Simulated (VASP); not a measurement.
# Al15CdN16 (a cell with a defect) in VASP: a series of runs

Al15CdN16 (a cell with a defect) is run at these levels: PBE; tasks: single point.

Program: VASP 6.6.1. These are calculated values, not measurements. Logs are shortened: lines on timing, memory, paths and dates and some standing lists are left out, and cuts for length are marked.

## (1) The cell of the first run

The cell holds a defect, 32 atoms: a = 6.260 Å, b = 6.260 Å, c = 10.035 Å, α = 90.00°, β = 90.00°, γ = 120.00°.

## (2) Single point, PBE, collinear spin

INCAR reads:

```
PREC     = Accurate       # precision mode
ENCUT    = 520            # plane-wave cutoff, eV
EDIFF    = 1E-6           # SCF threshold, eV
ISMEAR   = 0              # smearing method
SIGMA    = 0.01           # smearing width, eV
LREAL    = Auto         
LASPH    = True           # aspherical terms in the spheres
NELM     = 150            # most SCF steps
ALGO     = Normal         # electronic algorithm
ISIF     = 2              # what is computed and relaxed
LWAVE    = False          # write WAVECAR
LCHARG   = False          # write CHGCAR
ISPIN    = 2              # spin polarisation
MAGMOM   = 0 0 0 0 0 0 0 0 0 0 0 0 0 0 0 0.12 0.4 0.04 0.05 0.35 0.24 0.04 0.04 0 0.22 0.03 0.06 0 0.01 0.01 0 0 # initial moments
LORBIT   = 11             # projections on sites
NUPDOWN  = 2.0            # fixed moment
GGA      = PE             # functional
NBANDS   = 94             # bands
NELECT   = 136.0
```

KPOINTS reads:

```
Automatic mesh
0
Gamma
  1 1 1
  0.25 0.25 0.25
```

POSCAR reads:

```
Al15CdN16
1.0
    6.2595139092      0.0000000618      0.0000000000
   -3.1297570081      5.4208980298      0.0000000000
    0.0000000000      0.0000000000     10.0348065900
Al Cd N
15 1 16
Direct
    0.3361418938      0.1652732235      0.2410816316
    0.3373853048      0.1635787700      0.7530040236
    0.1663136789      0.3351221650      0.9990673720
    0.3388654893      0.6728572547      0.2424585295
    0.1625636253      0.8321387449      0.5017307024
    0.3384573514      0.6759478838      0.7536939688
    0.1636116635      0.8323610041      0.9983449736
    0.8277314529      0.1622847870      0.2429807821
    0.6703297959      0.3395322107      0.5017463527
    0.8253741629      0.1631162172      0.7535319099
    0.6674840437      0.3374322122      0.9985876219
    0.8344410464      0.6669433620      0.2477532172
    0.6689607231      0.8331337621      0.5016593614
    0.8338334435      0.6675422522      0.7504775517
    0.6684487184      0.8328123005      0.9984432386
    0.1599586225      0.3417761167      0.4951457467
    0.3499200754      0.1530667186      0.4307207326
    0.1677677819      0.3327593968      0.1910353270
    0.3315114633      0.1682953598      0.9412372869
    0.1678481379      0.3338208524      0.7118797585
    0.3571668243      0.7112379230      0.4305815019
    0.1664665733      0.8316416659      0.1861814409
    0.3332882807      0.6704754605      0.9413870864
    0.1681573573      0.8331473554      0.6895663334
    0.7901025883      0.1441044547      0.4307022716
    0.6700076433      0.3352152487      0.1863303061
    0.8307928157      0.1687703398      0.9417387302
    0.6683760740      0.3334172833      0.6897048416
    0.8333304338      0.6689218339      0.4388899365
    0.6706855301      0.8303704950      0.1854890157
    0.8322927076      0.6685125371      0.9377248578
    0.6682471287      0.8330731957      0.6904421518
```

Potentials or basis: VASP PAW PBE potentials, release 64 (Al, Cd, N).

Run with:

```bash
$ cat potpaw_PBE.64/Al/POTCAR potpaw_PBE.64/Cd/POTCAR potpaw_PBE.64/N/POTCAR > POTCAR
$ mpirun -np 1 vasp_std > vasp.out
```

OUTCAR:

```text
PREC = Accurate
   ENCUT = 520
   EDIFF = 1E-6
   ISMEAR = 0
   LREAL = Auto
   LASPH = True
   NELM = 150
   ISIF = 2
   ISPIN = 2
   LORBIT = 11
   NUPDOWN = 2.0
   GGA = PE
   NELECT = 136.0

 ion  position               nearest neighbor table
   1  0.336  0.165  0.241-  18 1.89  22 1.89  26 1.89  17 1.91  11 3.02   7 3.03   3 3.05   8 3.09
                             4 3.09  12 3.13  12 3.13   4 3.17   8 3.17   5 3.18   9 3.18  16 3.19
   2  0.337  0.164  0.753-  20 1.89  19 1.89  24 1.90  28 1.90  11 3.05   7 3.05   6 3.06  10 3.06
                             3 3.09   5 3.10   9 3.10  14 3.13  14 3.13  10 3.20   6 3.20  16 3.23
   3  0.166  0.335  0.999-  19 1.89  27 1.91  23 1.91  18 1.93   1 3.05   4 3.05   8 3.06   6 3.08
                            10 3.08   2 3.09   7 3.12  15 3.13  11 3.13  11 3.13  15 3.13   7 3.14
   4  0.339  0.673  0.242-  22 1.88  30 1.89  21 1.90  18 1.91  15 3.03   7 3.05   3 3.05   8 3.06
                             1 3.09  16 3.11  12 3.12  12 3.14  13 3.16   1 3.17   5 3.18   8 3.20
   5  0.163  0.832  0.502-  21 1.87  24 1.89  17 1.89  29 1.89  16 3.06  14 3.07   9 3.08  13 3.09
                             2 3.10   6 3.10  12 3.11  13 3.17   4 3.18   9 3.18   1 3.18  16 3.20
   6  0.338  0.676  0.754-  23 1.88  24 1.89  32 1.90  20 1.90  15 3.04   7 3.04  10 3.05   2 3.06
                             3 3.08  13 3.10   5 3.10  14 3.13  14 3.13  16 3.17   2 3.20  10 3.21
   7  0.164  0.832  0.998-  22 1.89  23 1.89  31 1.90  19 1.91   1 3.03   6 3.04   2 3.05   4 3.05
                            14 3.06  12 3.07  15 3.10  11 3.10   3 3.12   3 3.14  11 3.16  15 3.16
   8  0.828  0.162  0.243-  26 1.88  30 1.89  25 1.89  18 1.92  15 3.04  11 3.05   3 3.06   4 3.06
                             1 3.09  16 3.11  12 3.12  12 3.14  13 3.15   9 3.17   1 3.17   4 3.20
   9  0.670  0.340  0.502-  25 1.87  17 1.88  28 1.89  29 1.89  16 3.06  14 3.06   5 3.08  13 3.09
[... 17 lines left out ...]
  19  0.332  0.168  0.941-   2 1.89   3 1.89   7 1.91  11 1.91
  20  0.168  0.334  0.712-   2 1.89   6 1.90  10 1.90  16 2.18
  21  0.357  0.711  0.431-  13 1.85   5 1.87   4 1.90  16 2.11
  22  0.166  0.832  0.186-   4 1.88   7 1.89   1 1.89  12 1.90
[... 8 lines left out ...]
  31  0.832  0.669  0.938-  14 1.88  15 1.88  11 1.90   7 1.90
  32  0.668  0.833  0.690-  14 1.89  13 1.89   6 1.90  10 1.90

  LATTYP: Found a hexagonal cell.
 ALAT       =     6.2595139092
 C/A-ratio  =     1.6031287310

  Lattice vectors:

 A1 = (   6.2595139092,   0.0000000618,   0.0000000000)
 A2 = (  -3.1297570081,   5.4208980298,   0.0000000000)
 A3 = (   0.0000000000,   0.0000000000,  10.0348065900)

Analysis of symmetry for initial positions (statically):
=====================================================================
 Subroutine PRICEL returns:
 Original cell was already a primitive cell.

 Routine SETGRP: Setting up the symmetry group for a
 hexagonal supercell.

 Subroutine GETGRP returns: Found  1 space group operations
 (whereof  1 operations were pure point group operations)
 out of a pool of 24 trial point group operations.

The static configuration has the point symmetry C_1 .

Analysis of symmetry for dynamics (positions and initial velocities):
=====================================================================
 Subroutine PRICEL returns:
 Original cell was already a primitive cell.

 Routine SETGRP: Setting up the symmetry group for a
 hexagonal supercell.

 Subroutine GETGRP returns: Found  1 space group operations
 (whereof  1 operations were pure point group operations)
 out of a pool of 24 trial point group operations.

The dynamic configuration has the point symmetry C_1 .

Analysis of structural, dynamic, and magnetic symmetry:
=====================================================================
 Subroutine PRICEL returns:
 Original cell was already a primitive cell.

 Routine SETGRP: Setting up the symmetry group for a
 hexagonal supercell.

 Subroutine GETGRP returns: Found  1 space group operations
 (whereof  1 operations were pure point group operations)
 out of a pool of 24 trial point group operations.

The overall configuration has the point symmetry C_1 .

 Subroutine INISYM returns: Found  1 space group operations
 (whereof  1 operations are pure point group operations),
 and found     1 'primitive' translations

----------------------------------------------------------------------------------------

                                     Primitive cell
[... 118 lines left out ...]
   dimension x,y,z NGXF=    96 NGYF=   96 NGZF=  160
   ions per type =              15   1  16
   NGX,Y,Z   is equivalent  to a cutoff of  12.75, 12.75, 13.25 a.u.
   NGXF,Y,Z  is equivalent  to a cutoff of  25.50, 25.50, 26.51 a.u.
 SYSTEM =  unknown system
   PREC   = accura    normal or accurate (medium, high low for compatibility)
   ISTART =      0    job   : 0-new  1-cont  2-samecut
   ICHARG =      2    charge: 1-file 2-atom 10-const
   ISPIN  =      2    spin polarized calculation?
   LNONCOLLINEAR =      F non collinear calculations
   LSORBIT =      F    spin-orbit coupling
   LASPH  =      T    aspherical Exc in radial PAW
   ENCUT  =  520.0 eV  38.22 Ry    6.18 a.u.  11.64 11.64 18.66*2*pi/ulx,y,z
   NELM   =    150;   NELMIN=  2; NELMDL= -5     # of ELM steps
   EDIFF  = 0.1E-05   stopping-criterion for ELM
   LREAL  =      T    real-space projection
   EDIFFG = 0.1E-04   stopping-criterion for IOM
   NSW    =      0    number of steps for IOM
   IBRION =     -1    ionic relax: 0-MD 1-quasi-New 2-CG
   NFREE  =      0    steps in history (QN), initial steepest desc. (CG)
   ISIF   =      2    stress and relaxation
   ISYM   =      2    0-nonsym 1-usesym 2-fastsym
   POTIM  = 0.5000    time-step for ionic-motion
   TEBEG  =    0.0;   TEEND  =   0.0 temperature during run
   PSTRESS=    0.0 pullay stress
   NELECT =     136.0000    total number of electrons
   NUPDOWN=       2.0000    fix difference up-down
   EMIN   =  10.00;   EMAX   =-10.00  energy-range for DOS
   EFERMI =   0.00;   METHOD = LEGACY
   ISMEAR =     0;   SIGMA  =   0.01  broadening in eV -4-tet -1-fermi 0-gaus
   EFERMI_NEDOS =   21; number of points for ismear=-14 and -15
   IALGO  =     38    algorithm
   IMIX   =      4    mixing-type and parameters
     AMIX     =   0.40;   BMIX     =  1.00
     AMIX_MAG =   1.60;   BMIX_MAG =  1.00
  volume/ion in A,a.u.               =      10.64        71.81
  Fermi-wavevector in a.u.,A,eV,Ry     =   1.205630  2.278311 19.776675  1.453545
  Thomas-Fermi vector in A             =   2.341321
   LORBIT       =     11    0 simple, 1 ext, 2 COOP (PROOUT), +10 PAW based schemes
   GGA     = PE    functional components
   LHFCALC =     F    Hartree Fock is set to
   AEXX    =    0.0000 exact exchange contribution
   IVDW    =     0    specifies the selected vdW correction
   LEPSILON=     F    determine dielectric tensor
   LRPA    =     F    only Hartree local field effects (RPA)
 spin polarized calculation
 Gauss-broadening in eV      SIGMA  =   0.01
  energy-cutoff  :      520.00
  volume of cell :      340.50
 maximum number of plane-waves:      9148
 NGX is ok and might be reduce to    48

 number of electron     135.9999997 magnetization       1.9999824

 Free energy of the ion-electron system (eV)
  ---------------------------------------------------
  ext. energy  EPLUGINS =         0.00000000
  ---------------------------------------------------
  free energy    TOTEN  =      -237.64922633 eV

  energy without entropy =     -237.64922633  energy(sigma->0) =     -237.64922633

 E-fermi :   5.5718     XC(G=0): -10.9256

 val. band max:        5.4789396438   @ k =  -0.2500   0.5000   0.2500
 cond. band min:       5.9573681099   @ k =  -0.2500   0.5000   0.2500
 fundamental gap:      0.4784284661
 Fermi energy:         5.5827640617

 spin component 1

 k-point     1 :       0.2500    0.2500    0.2500
  band No.  band energies     occupation
      1      -8.9083      1.00000
      2      -8.5907      1.00000
      3      -8.2705      1.00000
      4      -8.1957      1.00000
      5      -7.9810      1.00000
      6      -7.8408      1.00000
[... 487 lines left out ...]
     79      12.6381      0.00000
     80      12.8285      0.00000
 Fermi energy:         5.5718249505

 spin component 2

 k-point     1 :       0.2500    0.2500    0.2500
  band No.  band energies     occupation
      1      -8.7305      1.00000
      2      -8.3631      1.00000
      3      -8.1286      1.00000
      4      -8.0388      1.00000
      5      -7.8084      1.00000
      6      -7.7164      1.00000
[... 487 lines left out ...]
     79      12.6741      0.00000
     80      12.8933      0.00000
 [bands above 80 left out]

------------------------ aborting loop because EDIFF is reached ----------------------------------------

  FORCE on cell =-STRESS in cart. coord.  units (eV):
  Direction    XX          YY          ZZ          XY          YZ          ZX
  --------------------------------------------------------------------------------------
  -------------------------------------------------------------------------------------
  Total       -0.3661802     -1.1325453      6.4071075     -0.7342706     -0.2813098      0.5356748
  in kB       -1.7229974     -5.3289949     30.1475303     -3.4549827     -1.3236545      2.5205246
  external PRESSURE =       7.6985127 kB  Pullay stress =       0.0000000 kB

 VOLUME and BASIS-vectors are now :
 -----------------------------------------------------------------------------
  energy-cutoff  :      520.00
  volume of cell :      340.50
      direct lattice vectors                 reciprocal lattice vectors
     6.259513909  0.000000062  0.000000000     0.159756813  0.092235641  0.000000000
    -3.129757008  5.420898030  0.000000000    -0.000000002  0.184471279  0.000000000
     0.000000000  0.000000000 10.034806590     0.000000000  0.000000000  0.099653141

 POSITION                                       TOTAL-FORCE (eV/Angst)
 -----------------------------------------------------------------------------------
      1.58682      0.89593      2.41921         0.133500     -0.076820      0.237467
      1.59991      0.88674      7.55625         0.128630     -0.049540     -0.043865
     -0.00781      1.81666     10.02545        -0.143837      0.038645      0.007564
      0.01525      3.64749      2.43302        -0.006893     -0.058006     -0.042891
     -1.58682      4.51094      5.03477        -0.040171      0.415412     -0.165027
      0.00303      3.66424      7.56317         0.058682     -0.045636     -0.003337
[... 24 lines left out ...]
      3.11747      3.62394      9.40989         0.164870     -0.089516     -0.011220
      1.57559      4.51600      6.92845        -0.141405      0.098713     -0.094072
 -----------------------------------------------------------------------------------
    total drift:                                0.008205      0.004434      0.015199

  FREE ENERGIE OF THE ION-ELECTRON SYSTEM (eV)
  ---------------------------------------------------
  free  energy   TOTEN  =      -237.6492263277 eV

  energy  without entropy=     -237.6492263277  energy(sigma->0) =     -237.64922633

 total charge

# of ion       s       p       d       tot
------------------------------------------
    1        0.374   0.430   0.000   0.804
    2        0.373   0.432   0.000   0.805
    3        0.369   0.421   0.000   0.789
    4        0.373   0.429   0.000   0.802
    5        0.374   0.441   0.000   0.815
    6        0.374   0.435   0.000   0.809
[... 24 lines left out ...]
   31        1.230   2.622   0.000   3.852
   32        1.229   2.611   0.000   3.840
--------------------------------------------------
tot         25.881  48.338   9.554  83.772

 magnetization (x)

# of ion       s       p       d       tot
------------------------------------------
    1       -0.001   0.000   0.000  -0.001
    2       -0.001  -0.001   0.000  -0.002
    3        0.001   0.001   0.000   0.002
    4       -0.001   0.000   0.000  -0.001
    5       -0.002  -0.001   0.000  -0.002
    6       -0.001  -0.001   0.000  -0.002
[... 24 lines left out ...]
   31        0.000   0.004   0.000   0.004
   32       -0.000   0.001   0.000   0.001
--------------------------------------------------
tot          0.009   1.346   0.098   1.453
```

It took 17 min on 1 thread of Intel Xeon Platinum 8259CL at 2.50GHz (Skylake/Cascade Lake), shared host; peak memory 0.71 GiB.

What came out:

| Quantity | Value |
| --- | --- |
| Free energy | -237.6492 eV |
| Largest force | 0.526 eV/Å |
| Net moment | 2.00 μB per cell |
| Site moments | Al -0.00, +0.00 (each value once); Cd +0.17; N +0.28, +0.04, +0.05, +0.30, +0.24, +0.02, +0.00, +0.23, +0.01 (each value once) μB |
| Valence electrons inside the program's atomic spheres | Al 0.80, 0.81, 0.79, 0.82, 0.83 (each value once); Cd 10.47; N 3.77, 3.82, 3.83, 3.75, 3.80, 3.85, 3.84, 3.86 (each value once) |

Forces in eV/Å, atoms in the order of the input:
```
Al   0.134 -0.077  0.237
Al   0.129 -0.050 -0.044
Al  -0.144  0.039  0.008
Al  -0.007 -0.058 -0.043
Al  -0.040  0.415 -0.165
Al   0.059 -0.046 -0.003
Al  -0.159  0.097  0.057
Al   0.089  0.015 -0.129
Al  -0.401 -0.147 -0.136
Al   0.091 -0.030  0.075
Al  -0.085  0.064  0.017
Al   0.185 -0.082  0.004
Al   0.205 -0.180  0.223
Al   0.126 -0.069 -0.002
Al  -0.085  0.099 -0.030
Cd   0.438 -0.259  0.134
N    0.199 -0.165  0.138
N   -0.219  0.149 -0.012
N    0.218 -0.081  0.014
N   -0.105  0.038  0.048
N   -0.222  0.082 -0.154
N   -0.166  0.033 -0.039
N    0.171 -0.139  0.007
N   -0.138  0.059  0.068
N   -0.172  0.213 -0.140
N   -0.159  0.105 -0.044
N    0.203 -0.131 -0.064
N   -0.143  0.077  0.037
N    0.162 -0.102  0.018
N   -0.188  0.120  0.026
N    0.165 -0.090 -0.011
N   -0.141  0.099 -0.094
```

Caveat: the k points lie up to 0.58 Å⁻¹ apart; the cell carries a net charge on a neutralising background, which shifts energy and pressure; the cell is charged against a uniform background, so pressure and absolute levels hang on convention; the total moment is fixed, so each spin has its own Fermi level and the state may be an excited one.

(Part 1 of 2 ends here.)
